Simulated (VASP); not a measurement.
A run of VASP 6.6.1 is set up as follows.

INCAR

```
PREC = Accurate ; ENCUT = 500
EDIFF = 1E-6 ; ISMEAR = -1
SIGMA = 0.1 ; LREAL = F
LASPH = T ; NELM = 120
ALGO = Normal ; ISIF = 2
LWAVE = F ; LCHARG = F
GGA = CA ; NBANDS = 13
GGA_COMPAT = F
```

The input KPOINTS:

```
regular mesh
0
Gamma
  15 15 15
```

Contents of POSCAR:

```
Pb
1.0
    0.0000000000      2.2552892338      2.2552892338
    2.2552892338      0.0000000000      2.2552892338
    2.2552892338      2.2552892338      0.0000000000
Pb
1
Direct
    0.0000000000      0.0000000000      0.0000000000
```

Potentials or basis: VASP PAW LDA potentials, release 64 (Pb_d).

Launch:

```console
$ cat potpaw_LDA.64/Pb_d/POTCAR > POTCAR
$ mpirun -np 1 vasp_std > vasp.out
```

Problem. Estimate the pressure.

Solution. 22.3 GPa.

Problem. Estimate the band gap on the k mesh.

Solution. Zero (bands 7 and 8 overlap by 11.82 eV).

Caveat: the cell stands under pressure; spin-orbit coupling is left out, which moves the levels of the heavy elements.

The LDA single point behind this took 17 s of wall time on one MPI rank of Intel Xeon 8481C. The host was shared, so the time is rough.
